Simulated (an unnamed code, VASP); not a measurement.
Two plane-wave programs on Ga2AsP

```xyz
8
Lattice="3.9388 0.0000 0.0000 0.0000 3.9388 0.0000 0.0000 0.0000 11.1184" Properties=species:S:1:pos:R:3 pbc="T T T"
P     1.9694    0.0000    1.3382
P     0.0000    1.9694    9.7802
Ga    1.9694    1.9694    0.0000
Ga    0.0000    0.0000    8.4429
Ga    1.9694    1.9694    5.5592
Ga    0.0000    0.0000    2.6756
As    1.9694    0.0000    7.0002
As    0.0000    1.9694    4.1182
```

Alike in both runs: task single point; functional PBE; k mesh 6 × 6 × 2; no spin polarisation.

|  | VASP | unnamed code |
| --- | --- | --- |
| version | VASP 6.6.1 | unnamed code |
| potentials or method | VASP PAW PBE potentials, release 64 (P, Ga_d, As) | plane waves, PAW |
| plane-wave cutoff (eV) | 520 | 420 |
| occupations | gaussian, width 0.01 eV | fixed |
| valence electrons in the cell | 72 | 92 |

```tsv
	VASP	unnamed code	unnamed code less VASP
gap on the k mesh at the Fermi level (eV)	1.04	1.04	0.000
pressure (GPa)	2.3	2.2	-0.10
rms of the force components (eV/Å)	0.008	0.003	-0.0047
```

VASP's potentials hold 72 valence electrons a cell and the unnamed code's 92, so a difference there can come from the potentials and not from the codes.

How long it took:

|  | VASP | unnamed code |
| --- | --- | --- |
| wall time | not given | 9.8 s |
| run on | 1 core | 2 threads |
| processor | Intel Xeon 6975P-C (Granite Rapids) | Arm Neoverse V1 |
| launch command | `mpirun -np 1 vasp_std > vasp.out` | `dft run input.yaml --threads 2 --pin off --max-ram 3686MiB --backend cpu --events-out ev --progress --plain --runs-dir out` |

Each time is that of a single run on a host shared with other jobs, which can slow it. A run may also have computed things that aren't shown. The unnamed code was a development build.
